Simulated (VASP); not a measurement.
# Sc4Si (Pm-3m) in VASP: notebook

Sc4Si is run at these levels: PBE; tasks: single point, relaxation of cell and atoms.

Everything below comes from runs of VASP 6.6.1. Logs are shortened: lines on timing, memory, paths and dates and some standing lists are left out, and cuts for length are marked.

**1. The cell of the first run**

Symmetry: Pm-3m, No. 221, cubic system. The conventional cell has a = 4.966 Å, b = 4.966 Å, c = 4.966 Å, α = 90.00°, β = 90.00°, γ = 90.00°. Within 3.3 Å of Sc (site symmetry m-3m) lie 6 Sc at 2.48 Å. Sc (site symmetry 4/mmm) has 2 Sc at 2.48 Å within 3.3 Å. Si (site symmetry m-3m) has 20 Sc at 3.51 to 4.30 Å within 4.6 Å.

The cell was generated, and may not be a known phase.

**2. Single point, PBE**

File INCAR:

```
ALGO = Normal ; EDIFF = 1E-6
ENCUT = 520 ; GGA = PE
ISIF = 2 ; ISMEAR = 0
LASPH = True ; LCHARG = False
LREAL = False ; LWAVE = False
NBANDS = 32 ; NELM = 100
PREC = Accurate ; SIGMA = 0.1
```

File KPOINTS:

```
k-points
0
Gamma
  8 8 8
```

File POSCAR:

```
Sc4Si
1.0
    4.9656592064      0.0000000000      0.0000000000
    0.0000000000      4.9656592064      0.0000000000
    0.0000000000      0.0000000000      4.9656592064
Sc Si
4 1
Direct
    0.0000000000      0.0000000000      0.0000000000
    0.5000000000      0.0000000000      0.0000000000
    0.0000000000      0.5000000000      0.0000000000
    0.0000000000      0.0000000000      0.5000000000
    0.5000000000      0.5000000000      0.5000000000
```

Potentials or basis: VASP PAW PBE potentials, release 64 (Sc_sv, Si).

Run with:

```
$ cat potpaw_PBE.64/Sc_sv/POTCAR potpaw_PBE.64/Si/POTCAR > POTCAR
$ mpirun -np 1 vasp_std > vasp.out
```

OUTCAR:

```text
EDIFF = 1E-6
   ENCUT = 520
   GGA = PE
   ISIF = 2
   ISMEAR = 0
   LASPH = True
   LREAL = False
   NELM = 100
   PREC = Accurate

 ion  position               nearest neighbor table
   1  0.000  0.000  0.000-   2 2.48   3 2.48   4 2.48   4 2.48   3 2.48   2 2.48
   2  0.500  0.000  0.000-   1 2.48   1 2.48
   3  0.000  0.500  0.000-   1 2.48   1 2.48
   4  0.000  0.000  0.500-   1 2.48   1 2.48
   5  0.500  0.500  0.500-

  LATTYP: Found a simple cubic cell.
 ALAT       =     4.9656592064

  Lattice vectors:

 A1 = (   4.9656592064,   0.0000000000,   0.0000000000)
 A2 = (   0.0000000000,   4.9656592064,   0.0000000000)
 A3 = (   0.0000000000,   0.0000000000,   4.9656592064)

Analysis of symmetry for initial positions (statically):
=====================================================================
 Subroutine PRICEL returns:
 Original cell was already a primitive cell.

 Routine SETGRP: Setting up the symmetry group for a
 simple cubic supercell.

 Subroutine GETGRP returns: Found 48 space group operations
 (whereof 48 operations were pure point group operations)
 out of a pool of 48 trial point group operations.

The static configuration has the point symmetry O_h .

Analysis of symmetry for dynamics (positions and initial velocities):
=====================================================================
 Subroutine PRICEL returns:
 Original cell was already a primitive cell.

 Routine SETGRP: Setting up the symmetry group for a
 simple cubic supercell.

 Subroutine GETGRP returns: Found 48 space group operations
 (whereof 48 operations were pure point group operations)
 out of a pool of 48 trial point group operations.

The dynamic configuration has the point symmetry O_h .

 Subroutine INISYM returns: Found 48 space group operations
 (whereof 48 operations are pure point group operations),
 and found     1 'primitive' translations

----------------------------------------------------------------------------------------

                                     Primitive cell

  volume of cell :     122.4421

  direct lattice vectors                    reciprocal lattice vectors
     4.965659206  0.000000000  0.000000000     0.201383131  0.000000000  0.000000000
     0.000000000  4.965659206  0.000000000     0.000000000  0.201383131  0.000000000
     0.000000000  0.000000000  4.965659206     0.000000000  0.000000000  0.201383131

  length of vectors
[... 89 lines left out ...]
   LREAL  =      F    real-space projection
   EDIFFG = 0.1E-04   stopping-criterion for IOM
   NSW    =      0    number of steps for IOM
   IBRION =     -1    ionic relax: 0-MD 1-quasi-New 2-CG
   NFREE  =      0    steps in history (QN), initial steepest desc. (CG)
   ISIF   =      2    stress and relaxation
   ISYM   =      2    0-nonsym 1-usesym 2-fastsym
   POTIM  = 0.5000    time-step for ionic-motion
   TEBEG  =    0.0;   TEEND  =   0.0 temperature during run
   PSTRESS=    0.0 pullay stress
   NELECT =      48.0000    total number of electrons
   NUPDOWN=      -1.0000    fix difference up-down
   EMIN   =  10.00;   EMAX   =-10.00  energy-range for DOS
   EFERMI =   0.00;   METHOD = LEGACY
   ISMEAR =     0;   SIGMA  =   0.10  broadening in eV -4-tet -1-fermi 0-gaus
   EFERMI_NEDOS =   21; number of points for ismear=-14 and -15
   IALGO  =     38    algorithm
   IMIX   =      4    mixing-type and parameters
     AMIX     =   0.40;   BMIX     =  1.00
     AMIX_MAG =   1.60;   BMIX_MAG =  1.00
  volume/ion in A,a.u.               =      24.49       165.26
  Fermi-wavevector in a.u.,A,eV,Ry     =   1.198151  2.264178 19.532069  1.435567
  Thomas-Fermi vector in A             =   2.334048
   LORBIT       =      0    0 simple, 1 ext, 2 COOP (PROOUT), +10 PAW based schemes
   GGA     = PE    functional components
   LHFCALC =     F    Hartree Fock is set to
   AEXX    =    0.0000 exact exchange contribution
   IVDW    =     0    specifies the selected vdW correction
   LEPSILON=     F    determine dielectric tensor
   LRPA    =     F    only Hartree local field effects (RPA)
 non-spin polarized calculation
 Gauss-broadening in eV      SIGMA  =   0.10
  energy-cutoff  :      520.00
  volume of cell :      122.44
 maximum number of plane-waves:      3328
 NGX is ok and might be reduce to    40

 number of electron      47.9999998 magnetization

 Free energy of the ion-electron system (eV)
  ---------------------------------------------------
  ext. energy  EPLUGINS =         0.00000000
  ---------------------------------------------------
  free energy    TOTEN  =       -25.66876082 eV

  energy without entropy =      -25.63800317  energy(sigma->0) =      -25.65338199

 E-fermi :   3.7058     XC(G=0):  -9.5568

 val. band max:        3.6986560159   @ k =   0.5000   0.2500   0.0000
 cond. band min:       3.7108884682   @ k =   0.2500   0.2500   0.1250
 fundamental gap:      0.0122324523
 Fermi energy:         3.7058177512

 k-point     1 :       0.0000    0.0000    0.0000
  band No.  band energies     occupation
      1     -45.8695      2.00000
      2     -45.7774      2.00000
      3     -45.7774      2.00000
      4     -44.2440      2.00000
      5     -25.0640      2.00000
      6     -25.0640      2.00000
[... 829 lines left out ...]
     31       5.5862      0.00000
     32       5.9989      0.00000

 [... further k-points ...]

------------------------ aborting loop because EDIFF is reached ----------------------------------------

  FORCE on cell =-STRESS in cart. coord.  units (eV):
  Direction    XX          YY          ZZ          XY          YZ          ZX
  --------------------------------------------------------------------------------------
  -------------------------------------------------------------------------------------
  Total        0.1085119      0.1085119      0.1085119      0.0000000      0.0000000     -0.0000000
  in kB        1.4198978      1.4198978      1.4198978      0.0000000      0.0000000     -0.0000000
  external PRESSURE =       1.4198978 kB  Pullay stress =       0.0000000 kB

 VOLUME and BASIS-vectors are now :
 -----------------------------------------------------------------------------
  energy-cutoff  :      520.00
  volume of cell :      122.44
      direct lattice vectors                 reciprocal lattice vectors
     4.965659206  0.000000000  0.000000000     0.201383131  0.000000000  0.000000000
     0.000000000  4.965659206  0.000000000     0.000000000  0.201383131  0.000000000
     0.000000000  0.000000000  4.965659206     0.000000000  0.000000000  0.201383131

 POSITION                                       TOTAL-FORCE (eV/Angst)
 -----------------------------------------------------------------------------------
      0.00000      0.00000      0.00000         0.000000      0.000000      0.000000
      2.48283      0.00000      0.00000         0.000000      0.000000      0.000000
      0.00000      2.48283      0.00000         0.000000      0.000000      0.000000
      0.00000      0.00000      2.48283         0.000000      0.000000      0.000000
      2.48283      2.48283      2.48283         0.000000      0.000000      0.000000
 -----------------------------------------------------------------------------------
    total drift:                               -0.000000      0.000000     -0.000000

  FREE ENERGIE OF THE ION-ELECTRON SYSTEM (eV)
  ---------------------------------------------------
  free  energy   TOTEN  =       -25.6687608200 eV

  energy  without entropy=      -25.6380031691  energy(sigma->0) =      -25.65338199
```

stdout:

```text
POSCAR found type information on POSCAR ScSi
 POSCAR found :  2 types and       5 ions
 scaLAPACK will be used
 LDA part: xc-table for (Slater+PW92), standard interpolation
 POSCAR, INCAR and KPOINTS ok, starting setup
 FFT: planning ... GRIDC
 FFT: planning ... GRID_SOFT
 FFT: planning ... GRID
 WAVECAR not read
 entering main loop
```

Wall time 84 s (1 thread of Intel Xeon 6975P-C (Granite Rapids), shared host); peak memory 0.29 GiB.

What came out:

```yaml
Free_energy: -25.6688 eV
Pressure: 0.1 GPa
Band_gap_on_the_k_mesh: zero (bands 24 and 25 overlap by 1.17 eV)
```

**3. Relaxation of cell and atoms, PBE**

This run uses another cell than the first one, of 24.93 Å³/atom.

File INCAR:

```
SYSTEM = Sc4Si
  PREC = Accurate
  ENCUT = 600
  EDIFF = 1E-6
  ISMEAR = 0
  SIGMA = 0.1
  LREAL = .FALSE.
  LASPH = .TRUE.
  NELM = 100
  ALGO = Normal
  ISIF = 3
  LWAVE = .FALSE.
  LCHARG = .FALSE.
  GGA = PE
  IBRION = 2
  NSW = 100
  EDIFFG = -0.01
```

File KPOINTS:

```
regular mesh
0
G
  8 8 8
  0 0 0
```

POSCAR: that of step 2 with these lines changed.

```diff
@@ -2,5 +2,5 @@
 1.0
-    4.9656592064      0.0000000000      0.0000000000
-    0.0000000000      4.9656592064      0.0000000000
-    0.0000000000      0.0000000000      4.9656592064
+    4.9954081114      0.0000000000      0.0000000000
+    0.0000000000      4.9954081114      0.0000000000
+    0.0000000000      0.0000000000      4.9954081114
 Sc Si
```

Potentials or basis: VASP PAW PBE potentials, release 64 (Sc_sv, Si).

Run with:

```
$ cat potpaw_PBE.64/Sc_sv/POTCAR potpaw_PBE.64/Si/POTCAR > POTCAR
$ mpirun -np 1 vasp_std > vasp.out
```

It took 3.2 min on 1 thread of Intel Xeon 6975P-C (Granite Rapids), shared host; peak memory 0.32 GiB.

The run converged. Its results:

```
Free energy                           : -25.6701 eV
Relaxed volume                        : 24.61 Å³/atom
Relaxed cell                          : a = 4.974 Å, b = 4.974 Å, c = 4.974 Å, α = 90.00°, β = 90.00°, γ = 90.00°
Space group after relaxing (to 0.1 Å) : Pm-3m (No. 221)
Energy gained by relaxing             : 0.4 meV/atom
Ionic steps                           : 3
Pressure after relaxing               : 0.0 GPa
Band gap on the k mesh                : zero (bands 24 and 25 overlap by 1.14 eV)
```

Step by step:
| step | energy change (eV) | largest force (eV/Å) | pressure (GPa) | volume (Å³) |
| --- | --- | --- | --- | --- |
| 1 | 0.0000 | 0.0000 | -0.38 | 124.66 |
| 2 | -0.0016 | 0.0000 | -0.12 | 123.60 |
| 3 | -0.0018 | 0.0000 | 0.03 | 123.03 |

Final structure:
```xyz
5
Lattice="4.9736 0.0000 0.0000 0.0000 4.9736 0.0000 0.0000 0.0000 4.9736" Properties=species:S:1:pos:R:3 pbc="T T T"
Sc    0.0000    0.0000    0.0000
Sc    2.4868    0.0000    0.0000
Sc    0.0000    2.4868    0.0000
Sc    0.0000    0.0000    2.4868
Si    2.4868    2.4868    2.4868
```

Levels at points of the mesh, in eV from the Fermi level:
| k point | band 20 | band 21 | band 22 | band 23 | band 24 | band 25 | band 26 | band 27 | band 28 |
| --- | --- | --- | --- | --- | --- | --- | --- | --- | --- |
| (0.00, 0.00, 0.00) | -1.59 | -1.59 | -0.81 | -0.81 | -0.57 | -0.57 | -0.57 | 0.06 | 0.06 |
| (0.50, 0.00, 0.00) | -1.59 | -1.44 | -0.64 | -0.48 | 0.53 | 0.58 | 0.63 | 0.63 | 0.76 |
| (0.50, 0.50, 0.00) | -1.68 | -0.98 | -0.74 | -0.74 | 0.24 | 0.49 | 0.61 | 0.61 | 0.76 |
| (0.50, 0.50, 0.50) | -1.89 | -1.17 | -1.17 | -1.17 | 0.58 | 1.24 | 1.24 | 1.24 | 1.76 |

Caveat: the highest band is partly filled, so the run has too few bands.

**4. Single point, PBE**

This run uses another cell than the first one, of 20.06 Å³/atom.

File INCAR:

```
SYSTEM = Sc4Si
PREC = Accurate
ENCUT = 520
EDIFF = 1E-6
ISMEAR = 0
SIGMA = 0.1
LREAL = .FALSE.
LASPH = .TRUE.
NELM = 100
ALGO = Normal
ISIF = 2
LWAVE = .FALSE.
LCHARG = .FALSE.
GGA = PE
NBANDS = 32
```

File KPOINTS:

```
Automatic mesh
0
G
  4 4 4
  0 0 0
```

POSCAR: that of step 3 with these lines changed.

```diff
@@ -2,5 +2,5 @@
 1.0
-    4.9954081114      0.0000000000      0.0000000000
-    0.0000000000      4.9954081114      0.0000000000
-    0.0000000000      0.0000000000      4.9954081114
+    4.6459001300      0.0000000000      0.0000000000
+    0.0000000000      4.6459001300      0.0000000000
+    0.0000000000      0.0000000000      4.6459001300
 Sc Si
```

Potentials or basis: VASP PAW PBE potentials, release 64 (Sc_sv, Si).

Run with:

```
$ cat potpaw_PBE.64/Sc_sv/POTCAR potpaw_PBE.64/Si/POTCAR > POTCAR
$ mpirun -np 1 vasp_std > vasp.out
```

OUTCAR:

```text
SYSTEM = Sc4Si
   PREC = Accurate
   ENCUT = 520
   EDIFF = 1E-6
   ISMEAR = 0
   LREAL = .FALSE.
   LASPH = .TRUE.
   NELM = 100
   ISIF = 2
   GGA = PE

 ion  position               nearest neighbor table
   1  0.000  0.000  0.000-   2 2.32   3 2.32   4 2.32   4 2.32   3 2.32   2 2.32
   2  0.500  0.000  0.000-   1 2.32   1 2.32   4 3.29   5 3.29   4 3.29   5 3.29   3 3.29   5 3.29
                             5 3.29   3 3.29   3 3.29   4 3.29   4 3.29   3 3.29
   3  0.000  0.500  0.000-   1 2.32   1 2.32   4 3.29   5 3.29   4 3.29   5 3.29   2 3.29   2 3.29
[... 543 lines left out ...]
  -------------------------------------------------------------------------------------
  Total        6.1365547      6.1365547      6.1365547     -0.0000000     -0.0000000      0.0000000
  in kB       98.0450304     98.0450304     98.0450304     -0.0000000     -0.0000000      0.0000000
  external PRESSURE =      98.0450304 kB  Pullay stress =       0.0000000 kB

 VOLUME and BASIS-vectors are now :
 -----------------------------------------------------------------------------
  energy-cutoff  :      520.00
  volume of cell :      100.28
      direct lattice vectors                 reciprocal lattice vectors
     4.645900130  0.000000000  0.000000000     0.215243542  0.000000000  0.000000000
     0.000000000  4.645900130  0.000000000     0.000000000  0.215243542  0.000000000
     0.000000000  0.000000000  4.645900130     0.000000000  0.000000000  0.215243542

 POSITION                                       TOTAL-FORCE (eV/Angst)
 -----------------------------------------------------------------------------------
      0.00000      0.00000      0.00000         0.000000      0.000000      0.000000
      2.32295      0.00000      0.00000         0.000000      0.000000      0.000000
      0.00000      2.32295      0.00000         0.000000      0.000000      0.000000
      0.00000      0.00000      2.32295         0.000000      0.000000      0.000000
      2.32295      2.32295      2.32295         0.000000      0.000000      0.000000
 -----------------------------------------------------------------------------------
    total drift:                                0.000000      0.000000     -0.000000

  FREE ENERGIE OF THE ION-ELECTRON SYSTEM (eV)
  ---------------------------------------------------
  free  energy   TOTEN  =       -24.9569105719 eV

  energy  without entropy=      -24.9325368772  energy(sigma->0) =      -24.94472372
```

OSZICAR:

```text
N       E                     dE             d eps       ncg     rms          rms(c)
DAV:   1     0.881900496487E+03    0.88190E+03   -0.21039E+04   640   0.160E+03
DAV:   2     0.453900659738E+02   -0.83651E+03   -0.82113E+03   904   0.714E+02
DAV:   3    -0.246186737253E+02   -0.70009E+02   -0.65830E+02  1056   0.259E+02
DAV:   4    -0.281508926228E+02   -0.35322E+01   -0.31764E+01  1040   0.490E+01
DAV:   5    -0.282741144622E+02   -0.12322E+00   -0.12144E+00  1040   0.109E+01    0.219E+01
DAV:   6    -0.272164904136E+02    0.10576E+01   -0.65401E+01   920   0.749E+01    0.148E+01
DAV:   7    -0.251292422785E+02    0.20872E+01   -0.71011E+00   888   0.231E+01    0.766E+00
DAV:   8    -0.251101865065E+02    0.19056E-01   -0.34319E+00   872   0.174E+01    0.294E+00
DAV:   9    -0.249724131009E+02    0.13777E+00   -0.18764E+00   880   0.152E+01    0.136E+00
DAV:  10    -0.249571625314E+02    0.15251E-01   -0.13538E-01   920   0.423E+00    0.426E-01
DAV:  11    -0.249574733505E+02   -0.31082E-03   -0.30059E-02  1112   0.137E+00    0.216E-01
DAV:  12    -0.249571795542E+02    0.29380E-03   -0.31556E-03   888   0.654E-01    0.120E-01
DAV:  13    -0.249569208676E+02    0.25869E-03   -0.22893E-03   888   0.458E-01    0.728E-02
DAV:  14    -0.249569120481E+02    0.88196E-05   -0.16536E-04   912   0.156E-01    0.215E-02
DAV:  15    -0.249569107836E+02    0.12645E-05   -0.13420E-05   976   0.369E-02    0.115E-02
DAV:  16    -0.249569105719E+02    0.21174E-06   -0.88042E-07   552   0.127E-02
   1 F= -.24956911E+02 E0= -.24944724E+02  d E =-.243737E-01
```

stdout:

```text
POSCAR found type information on POSCAR ScSi
 POSCAR found :  2 types and       5 ions
 scaLAPACK will be used
 LDA part: xc-table for (Slater+PW92), standard interpolation
 POSCAR, INCAR and KPOINTS ok, starting setup
 FFT: planning ... GRIDC
 FFT: planning ... GRID_SOFT
 FFT: planning ... GRID
 WAVECAR not read
 entering main loop
```

Wall time 24 s (1 thread of Intel Xeon 6975P-C (Granite Rapids), shared host); peak memory 0.2 GiB.

What came out:

| Item | Value |
| --- | --- |
| Free energy | -24.9569 eV |
| Pressure | 9.8 GPa |
| Band gap on the k mesh | zero (bands 24 and 25 overlap by 1.85 eV) |

Levels at points of the mesh, in eV from the Fermi level:
| k point | band 19 | band 20 | band 21 | band 22 | band 23 | band 24 | band 25 | band 26 | band 27 | band 28 |
| --- | --- | --- | --- | --- | --- | --- | --- | --- | --- | --- |
| (0.00, 0.00, 0.00) | -2.39 | -2.39 | -1.56 | -1.14 | -1.14 | -0.62 | -0.62 | -0.62 | -0.35 | -0.35 |
| (0.50, 0.00, 0.00) | -2.20 | -2.16 | -2.16 | -0.81 | -0.62 | 0.39 | 0.66 | 0.66 | 0.72 | 0.72 |
| (0.50, 0.50, 0.00) | -3.07 | -1.40 | -1.37 | -1.25 | -1.25 | 0.24 | 0.39 | 0.62 | 0.62 | 0.92 |
| (0.50, 0.50, 0.50) | -2.25 | -2.25 | -1.24 | -1.24 | -1.24 | 1.23 | 1.23 | 1.23 | 1.71 | 2.34 |

Caveat: the cell stands under pressure.

**5. Summary**

| task | cell | k mesh | cutoff (eV) | gap on the mesh (eV) | pressure (GPa) |
| --- | --- | --- | --- | --- | --- |
| single point | a = 4.966 Å, 5 atoms | 8 × 8 × 8 | 520 | none | 0.1 |
| relaxation of cell and atoms | relaxed from a = 4.995 Å, 5 atoms | 8 × 8 × 8 | 600 | none | 0.0 |
| single point | a = 4.646 Å, 5 atoms | 4 × 4 × 4 | 520 | none | 9.8 |

Alike in all rows: level PBE; potentials or basis VASP PAW PBE potentials, release 64 (Sc_sv, Si); no spin polarisation; smearing gaussian 0.1 eV.

Caveats: the highest band is partly filled, so the run has too few bands (at least some runs); the cell stands under pressure (at least some runs).

Total energies depend on the potentials used, so only differences within one code and one set of settings carry meaning.

The gap in the log of VASP goes by the Fermi energy; the results here count the filled bands.